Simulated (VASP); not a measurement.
# SnPb3O4 (P4mm) in VASP: a series of runs

The runs below take SnPb3O4 through single point, with PBE.

All numbers are computed with VASP 6.6.1; they aren't measurements. Logs are shortened: lines on timing, memory, paths and dates and some standing lists are left out, and cuts for length are marked.

### Step 1. The cell of the first run

Symmetry: P4mm, No. 99, tetragonal system. Conventional cell: a = 4.002 Å, b = 4.002 Å, c = 10.913 Å, α = 90.00°, β = 90.00°, γ = 90.00°. Within 3.0 Å of Sn (site symmetry 4mm) lie 4 O at 2.28 Å. Within 3.1 Å of Pb (site symmetry 4mm) lie 4 O at 2.35 Å. Pb (site symmetry 4mm) has 4 O at 2.36 Å within 3.1 Å. Pb (site symmetry 4mm) has 4 O at 2.33 Å within 3.1 Å. Within 3.1 Å of O (site symmetry 2mm) lie 4 Pb at 2.33 to 2.35 Å and 4 O at 2.83 Å. Within 3.0 Å of O (site symmetry 2mm) lie 2 Sn at 2.28 Å and 2 Pb at 2.36 Å and 4 O at 2.83 Å.

### Step 2. Single point, PBE

File INCAR:

```
SYSTEM = SnPb3O4
ALGO     = Normal         ! electronic algorithm
EDIFF    = 1E-6           ! SCF threshold, eV
ENCUT    = 520            ! plane-wave cutoff, eV
GGA      = PE             ! functional
ISIF     = 2              ! what is computed and relaxed
ISMEAR   = 0              ! smearing method
LASPH    = .TRUE.         ! aspherical terms in the spheres
LCHARG   = .FALSE.        ! write CHGCAR
LREAL    = .FALSE.        ! projectors in reciprocal space
LWAVE    = .FALSE.        ! write WAVECAR
NBANDS   = 50             ! bands
NELM     = 80             ! most SCF steps
PREC     = Accurate       ! precision mode
SIGMA    = 0.02           ! smearing width, eV
```

File KPOINTS:

```
k-points
0
G
  8 8 4
  0 0 0
```

File POSCAR:

```
SnPb3O4
1.0
    4.0017732000      0.0000000000      0.0000000000
    0.0000000000      4.0017732000      0.0000000000
    0.0000000000      0.0000000000     10.9129615000
Sn Pb O
1 3 4
Direct
    0.5000000000      0.5000000000      0.3924380000
    0.0000000000      0.0000000000      0.1167640000
    0.0000000000      0.0000000000      0.6055280000
    0.5000000000      0.5000000000      0.8948310000
    0.0000000000      0.5000000000      0.0035390000
    0.0000000000      0.5000000000      0.4916800000
    0.5000000000      0.0000000000      0.0035390000
    0.5000000000      0.0000000000      0.4916800000
```

Potentials or basis: VASP PAW PBE potentials, release 64 (Sn_d, Pb_d, O).

On the command line:

```console
$ cat potpaw_PBE.64/Sn_d/POTCAR potpaw_PBE.64/Pb_d/POTCAR potpaw_PBE.64/O/POTCAR > POTCAR
$ mpirun -np 1 vasp_std > vasp.out
```

OUTCAR:

```text
SYSTEM = SnPb3O4
   EDIFF = 1E-6
   ENCUT = 520
   GGA = PE
   ISIF = 2
   ISMEAR = 0
   LASPH = .TRUE.
   LREAL = .FALSE.
   NELM = 80
   PREC = Accurate

 ion  position               nearest neighbor table
   1  0.500  0.500  0.392-   6 2.28   8 2.28   8 2.28   6 2.28   3 3.66   3 3.66   3 3.66   3 3.66

   2  0.000  0.000  0.117-   5 2.35   7 2.35   5 2.35   7 2.35   4 3.72   4 3.72   4 3.72   4 3.72

   3  0.000  0.000  0.606-   6 2.36   8 2.36   6 2.36   8 2.36   1 3.66   1 3.66   1 3.66   1 3.66

   4  0.500  0.500  0.895-   5 2.33   7 2.33   7 2.33   5 2.33   2 3.72   2 3.72   2 3.72   2 3.72

   5  0.000  0.500  0.004-   4 2.33   4 2.33   2 2.35   2 2.35
   6  0.000  0.500  0.492-   1 2.28   1 2.28   3 2.36   3 2.36
   7  0.500  0.000  0.004-   4 2.33   4 2.33   2 2.35   2 2.35
   8  0.500  0.000  0.492-   1 2.28   1 2.28   3 2.36   3 2.36

  LATTYP: Found a simple tetragonal cell.
 ALAT       =     4.0017732000
 C/A-ratio  =     2.7270314819

  Lattice vectors:

 A1 = (   4.0017732000,   0.0000000000,   0.0000000000)
 A2 = (   0.0000000000,   4.0017732000,   0.0000000000)
 A3 = (   0.0000000000,   0.0000000000,  10.9129615000)

Analysis of symmetry for initial positions (statically):
=====================================================================
 Subroutine PRICEL returns:
 Original cell was already a primitive cell.

 Routine SETGRP: Setting up the symmetry group for a
 simple tetragonal supercell.

 Subroutine GETGRP returns: Found  8 space group operations
 (whereof  8 operations were pure point group operations)
 out of a pool of 16 trial point group operations.

The static configuration has the point symmetry C_4v.

Analysis of symmetry for dynamics (positions and initial velocities):
=====================================================================
 Subroutine PRICEL returns:
 Original cell was already a primitive cell.

 Routine SETGRP: Setting up the symmetry group for a
 simple tetragonal supercell.

 Subroutine GETGRP returns: Found  8 space group operations
 (whereof  8 operations were pure point group operations)
 out of a pool of 16 trial point group operations.

The dynamic configuration has the point symmetry C_4v.

 Subroutine INISYM returns: Found  8 space group operations
 (whereof  8 operations are pure point group operations),
 and found     1 'primitive' translations

----------------------------------------------------------------------------------------

                                     Primitive cell

  volume of cell :     174.7622

  direct lattice vectors                    reciprocal lattice vectors
     4.001773200  0.000000000  0.000000000     0.249889224  0.000000000  0.000000000
     0.000000000  4.001773200  0.000000000     0.000000000  0.249889224  0.000000000
     0.000000000  0.000000000 10.912961500     0.000000000  0.000000000  0.091634154

  length of vectors
     4.001773200  4.001773200 10.912961500     0.249889224  0.249889224  0.091634154

  position of ions in fractional coordinates (direct lattice)
     0.500000000  0.500000000  0.392438000
     0.000000000  0.000000000  0.116764000
     0.000000000  0.000000000  0.605528000
     0.500000000  0.500000000  0.894831000
     0.000000000  0.500000000  0.003539000
     0.000000000  0.500000000  0.491680000
     0.500000000  0.000000000  0.003539000
     0.500000000  0.000000000  0.491680000

  ion indices of the primitive-cell ions
   primitive index   ion index
                 1           1
                 2           2
                 3           3
                 4           4
                 5           5
                 6           6
                 7           7
                 8           8

----------------------------------------------------------------------------------------

 KPOINTS: k-points

Automatic generation of k-mesh.
 Grid dimensions read from file:
 generate k-points for:    8    8    4

 Generating k-lattice:

  Cartesian coordinates                     Fractional coordinates (reciprocal lattice)
     0.031236153  0.000000000  0.000000000     0.125000000  0.000000000  0.000000000
     0.000000000  0.031236153  0.000000000     0.000000000  0.125000000  0.000000000
     0.000000000  0.000000000  0.022908539     0.000000000  0.000000000  0.250000000

  Length of vectors
     0.031236153  0.031236153  0.022908539

  Shift w.r.t. Gamma in fractional coordinates (k-lattice)
     0.000000000  0.000000000  0.000000000

 Subroutine IBZKPT returns following result:
 ===========================================

 Found     45 irreducible k-points:

 Following reciprocal coordinates:
            Coordinates               Weight
  0.000000  0.000000  0.000000      1.000000
  0.125000  0.000000  0.000000      4.000000
  0.250000  0.000000  0.000000      4.000000
  0.375000  0.000000  0.000000      4.000000
  0.500000  0.000000  0.000000      2.000000
  0.125000  0.125000  0.000000      4.000000
[... 16 lines left out ...]
  0.375000  0.125000  0.250000     16.000000
  0.500000  0.125000  0.250000      8.000000
 [... further k-points ...]
   k-points           NKPTS =     45   k-points in BZ     NKDIM =     45   number of bands    NBANDS=     50
   number of dos      NEDOS =    301   number of ions     NIONS =      8
   total plane-waves  NPLWV =  75600
   dimension x,y,z NGX =    30 NGY =   30 NGZ =   84
   dimension x,y,z NGXF=    60 NGYF=   60 NGZF=  168
   ions per type =               1   3   4
   NGX,Y,Z   is equivalent  to a cutoff of  12.46, 12.46, 12.80 a.u.
   NGXF,Y,Z  is equivalent  to a cutoff of  24.93, 24.93, 25.59 a.u.
 SYSTEM =  SnPb3O4
   PREC   = accura    normal or accurate (medium, high low for compatibility)
   ISTART =      0    job   : 0-new  1-cont  2-samecut
   ICHARG =      2    charge: 1-file 2-atom 10-const
   ISPIN  =      1    spin polarized calculation?
   LNONCOLLINEAR =      F non collinear calculations
   LSORBIT =      F    spin-orbit coupling
   LASPH  =      T    aspherical Exc in radial PAW
   ENCUT  =  520.0 eV  38.22 Ry    6.18 a.u.   7.44  7.44 20.29*2*pi/ulx,y,z
   NELM   =     80;   NELMIN=  2; NELMDL= -5     # of ELM steps
   EDIFF  = 0.1E-05   stopping-criterion for ELM
   LREAL  =      F    real-space projection
   EDIFFG = 0.1E-04   stopping-criterion for IOM
   NSW    =      0    number of steps for IOM
   IBRION =     -1    ionic relax: 0-MD 1-quasi-New 2-CG
   NFREE  =      0    steps in history (QN), initial steepest desc. (CG)
   ISIF   =      2    stress and relaxation
   ISYM   =      2    0-nonsym 1-usesym 2-fastsym
   POTIM  = 0.5000    time-step for ionic-motion
   TEBEG  =    0.0;   TEEND  =   0.0 temperature during run
   PSTRESS=    0.0 pullay stress
   NELECT =      80.0000    total number of electrons
   NUPDOWN=      -1.0000    fix difference up-down
   EMIN   =  10.00;   EMAX   =-10.00  energy-range for DOS
   EFERMI =   0.00;   METHOD = LEGACY
   ISMEAR =     0;   SIGMA  =   0.02  broadening in eV -4-tet -1-fermi 0-gaus
   EFERMI_NEDOS =   21; number of points for ismear=-14 and -15
   IALGO  =     38    algorithm
   IMIX   =      4    mixing-type and parameters
     AMIX     =   0.40;   BMIX     =  1.00
     AMIX_MAG =   1.60;   BMIX_MAG =  1.00
  volume/ion in A,a.u.               =      21.85       147.42
  Fermi-wavevector in a.u.,A,eV,Ry     =   1.261699  2.384265 21.658890  1.591883
  Thomas-Fermi vector in A             =   2.395144
   LORBIT       =      0    0 simple, 1 ext, 2 COOP (PROOUT), +10 PAW based schemes
   GGA     = PE    functional components
   LHFCALC =     F    Hartree Fock is set to
   AEXX    =    0.0000 exact exchange contribution
   IVDW    =     0    specifies the selected vdW correction
   LEPSILON=     F    determine dielectric tensor
   LRPA    =     F    only Hartree local field effects (RPA)
 non-spin polarized calculation
 Gauss-broadening in eV      SIGMA  =   0.02
  energy-cutoff  :      520.00
  volume of cell :      174.76
 maximum number of plane-waves:      4761
 NGX is ok and might be reduce to    30

 number of electron      80.0000007 magnetization

 Free energy of the ion-electron system (eV)
  ---------------------------------------------------
  ext. energy  EPLUGINS =         0.00000000
  ---------------------------------------------------
  free energy    TOTEN  =       -43.60539520 eV

  energy without entropy =      -43.60539520  energy(sigma->0) =      -43.60539520

 E-fermi :   4.3972     XC(G=0):  -9.2231

 val. band max:        4.3102583178   @ k =   0.1250   0.0000   0.0000
 cond. band min:       5.7913039649   @ k =   0.5000   0.5000   0.0000
 fundamental gap:      1.4810456471
 Fermi energy:         4.3971944134

 k-point     1 :       0.0000    0.0000    0.0000
  band No.  band energies     occupation
      1     -16.5791      2.00000
      2     -16.3757      2.00000
      3     -16.3757      2.00000
      4     -16.3757      2.00000
      5     -16.3554      2.00000
      6     -14.2843      2.00000
[... 42 lines left out ...]
     49      10.2990      0.00000
     50      10.2990      0.00000

 k-point     2 :       0.1250    0.0000    0.0000
  band No.  band energies     occupation
      1     -16.5716      2.00000
      2     -16.3968      2.00000
      3     -16.3755      2.00000
      4     -16.3645      2.00000
      5     -16.3568      2.00000
      6     -14.2270      2.00000
[... 42 lines left out ...]
     49      10.0762      0.00000
     50      10.3864      0.00000

 k-point     3 :       0.2500    0.0000    0.0000
  band No.  band energies     occupation
      1     -16.5522      2.00000
      2     -16.4302      2.00000
      3     -16.3749      2.00000
      4     -16.3602      2.00000
      5     -16.3556      2.00000
      6     -14.0721      2.00000
[... 1102 lines left out ...]
     49      10.5406      0.00000
     50      10.6798      0.00000

 k-point    24 :       0.5000    0.1250    0.2500
  band No.  band energies     occupation
      1     -16.5000      2.00000
      2     -16.4942      2.00000
      3     -16.3763      2.00000
      4     -16.3668      2.00000
      5     -16.3440      2.00000
      6     -13.6852      2.00000
[... 42 lines left out ...]
     49      10.7030      0.00000
     50      10.7510      0.00000

 [... further k-points ...]

------------------------ aborting loop because EDIFF is reached ----------------------------------------

  FORCE on cell =-STRESS in cart. coord.  units (eV):
  Direction    XX          YY          ZZ          XY          YZ          ZX
  --------------------------------------------------------------------------------------
  -------------------------------------------------------------------------------------
  Total        0.1010817      0.1010817      0.0939618      0.0000000      0.0000000      0.0000000
  in kB        0.9266919      0.9266919      0.8614192      0.0000000      0.0000000      0.0000000
  external PRESSURE =       0.9049343 kB  Pullay stress =       0.0000000 kB

 VOLUME and BASIS-vectors are now :
 -----------------------------------------------------------------------------
  energy-cutoff  :      520.00
  volume of cell :      174.76
      direct lattice vectors                 reciprocal lattice vectors
     4.001773200  0.000000000  0.000000000     0.249889224  0.000000000  0.000000000
     0.000000000  4.001773200  0.000000000     0.000000000  0.249889224  0.000000000
     0.000000000  0.000000000 10.912961500     0.000000000  0.000000000  0.091634154

 POSITION                                       TOTAL-FORCE (eV/Angst)
 -----------------------------------------------------------------------------------
      2.00089      2.00089      4.28266        -0.000000     -0.000000     -0.064114
      0.00000      0.00000      1.27424        -0.000000      0.000000      0.039895
      0.00000      0.00000      6.60810        -0.000000      0.000000      0.042161
      2.00089      2.00089      9.76526        -0.000000     -0.000000     -0.038149
      0.00000      2.00089      0.03862        -0.000000      0.000000      0.000302
      0.00000      2.00089      5.36568        -0.000000      0.000000      0.009801
      2.00089      0.00000      0.03862         0.000000      0.000000      0.000302
      2.00089      0.00000      5.36568        -0.000000      0.000000      0.009801
 -----------------------------------------------------------------------------------
    total drift:                                0.000000      0.000000      0.000190

  FREE ENERGIE OF THE ION-ELECTRON SYSTEM (eV)
  ---------------------------------------------------
  free  energy   TOTEN  =       -43.6053952023 eV

  energy  without entropy=      -43.6053952022  energy(sigma->0) =      -43.60539520
```

Run time: 6.8 min. Hardware: 1 thread of Intel Xeon Platinum 8559C (Emerald Rapids), shared host; peak memory 0.46 GiB.

Results:

```
Free energy            : -43.6054 eV
Pressure               : 0.1 GPa
Largest force          : 0.064 eV/Å
Band gap on the k mesh : 1.48 eV (least direct gap 1.73 eV)
```

Forces on the atoms (eV/Å):
```
Sn   0.000  0.000 -0.064
Pb   0.000  0.000  0.040
Pb   0.000  0.000  0.042
Pb   0.000  0.000 -0.038
O    0.000  0.000  0.000
O    0.000  0.000  0.010
O    0.000  0.000  0.000
O    0.000  0.000  0.010
```

Caveat: spin-orbit coupling is left out, which moves the levels of the heavy elements. A k mesh can miss the band edges.

### Step 3. Single point, PBE (22.50 Å³/atom)

This run uses another cell than the first one, of 22.50 Å³/atom.

File INCAR:

```
PREC = Accurate
ENCUT = 520
EDIFF = 1E-6
ISMEAR = 0
SIGMA = 0.02
LREAL = F
LASPH = T
NELM = 100
ALGO = Normal
ISIF = 2
LWAVE = F
LCHARG = F
GGA = PE
NBANDS = 50
```

File KPOINTS:

```
regular mesh
0
Gamma
  8 8 4
```

File POSCAR:

```
SnPb3O4
1.0
    4.0092511795      0.0000000000      0.0000000000
    0.0000000000      4.0092511795      0.0000000000
    0.0000000000      0.0000000000     11.1984588714
Sn Pb O
1 3 4
Direct
    0.5000000000      0.5000000000      0.3940021469
    0.0000000000      0.0000000000      0.1147061136
    0.0000000000      0.0000000000      0.6014886947
    0.5000000000      0.5000000000      0.8986430348
    0.0000000000      0.5000000000      0.0047017221
    0.0000000000      0.5000000000      0.4908777830
    0.5000000000      0.0000000000      0.0047017221
    0.5000000000      0.0000000000      0.4908777830
```

Potentials or basis: VASP PAW PBE potentials, release 64 (Sn_d, Pb_d, O).

On the command line:

```console
$ cat potpaw_PBE.64/Sn_d/POTCAR potpaw_PBE.64/Pb_d/POTCAR potpaw_PBE.64/O/POTCAR > POTCAR
$ mpirun -np 1 vasp_std > vasp.out
```

OUTCAR:

```text
PREC = Accurate
   ENCUT = 520
   EDIFF = 1E-6
   ISMEAR = 0
   LREAL = F
   LASPH = T
   NELM = 100
   ISIF = 2
   GGA = PE

 ion  position               nearest neighbor table
   1  0.500  0.500  0.394-   6 2.28   8 2.28   8 2.28   6 2.28   3 3.67   3 3.67   3 3.67   3 3.67

   2  0.000  0.000  0.115-   5 2.35   7 2.35   5 2.35   7 2.35   4 3.73   4 3.73   4 3.73   4 3.73

   3  0.000  0.000  0.601-   6 2.36   8 2.36   6 2.36   8 2.36   1 3.67   1 3.67   1 3.67   1 3.67

   4  0.500  0.500  0.899-   5 2.33   7 2.33   7 2.33   5 2.33   2 3.73   2 3.73   2 3.73   2 3.73

   5  0.000  0.500  0.005-   4 2.33   4 2.33   2 2.35   2 2.35
   6  0.000  0.500  0.491-   1 2.28   1 2.28   3 2.36   3 2.36
   7  0.500  0.000  0.005-   4 2.33   4 2.33   2 2.35   2 2.35
   8  0.500  0.000  0.491-   1 2.28   1 2.28   3 2.36   3 2.36

  LATTYP: Found a simple tetragonal cell.
 ALAT       =     4.0092511795
 C/A-ratio  =     2.7931547239

  Lattice vectors:

 A1 = (   4.0092511795,   0.0000000000,   0.0000000000)
 A2 = (   0.0000000000,   4.0092511795,   0.0000000000)
 A3 = (   0.0000000000,   0.0000000000,  11.1984588714)
[... 193 lines left out ...]
 Fermi energy:         4.1663741218

 k-point     1 :       0.0000    0.0000    0.0000
  band No.  band energies     occupation
      1     -16.8222      2.00000
      2     -16.6240      2.00000
      3     -16.6239      2.00000
      4     -16.6239      2.00000
      5     -16.6044      2.00000
      6     -14.5080      2.00000
[... 1261 lines left out ...]
     49      10.3316      0.00000
     50      10.3799      0.00000

 [... further k-points ...]

------------------------ aborting loop because EDIFF is reached ----------------------------------------

  FORCE on cell =-STRESS in cart. coord.  units (eV):
  Direction    XX          YY          ZZ          XY          YZ          ZX
  --------------------------------------------------------------------------------------
  -------------------------------------------------------------------------------------
  Total       -0.2524846     -0.2524846     -0.1610369      0.0000000      0.0000000      0.0000000
  in kB       -2.2472985     -2.2472985     -1.4333468      0.0000000      0.0000000      0.0000000
  external PRESSURE =      -1.9759813 kB  Pullay stress =       0.0000000 kB

 VOLUME and BASIS-vectors are now :
 -----------------------------------------------------------------------------
  energy-cutoff  :      520.00
  volume of cell :      180.01
      direct lattice vectors                 reciprocal lattice vectors
     4.009251179  0.000000000  0.000000000     0.249423135  0.000000000  0.000000000
     0.000000000  4.009251179  0.000000000     0.000000000  0.249423135  0.000000000
     0.000000000  0.000000000 11.198458871     0.000000000  0.000000000  0.089298002

 POSITION                                       TOTAL-FORCE (eV/Angst)
 -----------------------------------------------------------------------------------
      2.00463      2.00463      4.41222        -0.000000      0.000000     -0.065648
      0.00000      0.00000      1.28453        -0.000000      0.000000      0.042772
      0.00000      0.00000      6.73575        -0.000000      0.000000      0.045986
      2.00463      2.00463     10.06342        -0.000000     -0.000000     -0.036358
      0.00000      2.00463      0.05265         0.000000      0.000000     -0.002320
      0.00000      2.00463      5.49707         0.000000      0.000000      0.008944
      2.00463      0.00000      0.05265        -0.000000      0.000000     -0.002320
      2.00463      0.00000      5.49707        -0.000000      0.000000      0.008944
 -----------------------------------------------------------------------------------
    total drift:                                0.000000      0.000000     -0.001212

  FREE ENERGIE OF THE ION-ELECTRON SYSTEM (eV)
  ---------------------------------------------------
  free  energy   TOTEN  =       -43.6027134187 eV

  energy  without entropy=      -43.6027134187  energy(sigma->0) =      -43.60271342
```

It took 6.8 min on 1 thread of Intel Xeon Platinum 8559C (Emerald Rapids), shared host; peak memory 0.47 GiB.

Results:

| Item | Value |
| --- | --- |
| Free energy | -43.6027 eV |
| Pressure | -0.2 GPa |
| Largest force | 0.066 eV/Å |
| Band gap on the k mesh | 1.63 eV (least direct gap 1.69 eV) |

Forces in eV/Å, atoms in the order of the input:
```
Sn   0.000  0.000 -0.066
Pb   0.000  0.000  0.043
Pb   0.000  0.000  0.046
Pb   0.000  0.000 -0.036
O    0.000  0.000 -0.002
O    0.000  0.000  0.009
O    0.000  0.000 -0.002
O    0.000  0.000  0.009
```

Stress tensor (GPa, compression positive):
```
-0.22  0.00  0.00
 0.00 -0.22  0.00
 0.00  0.00 -0.14
```

Caveat: spin-orbit coupling is left out, which moves the levels of the heavy elements. A k mesh can miss the band edges.
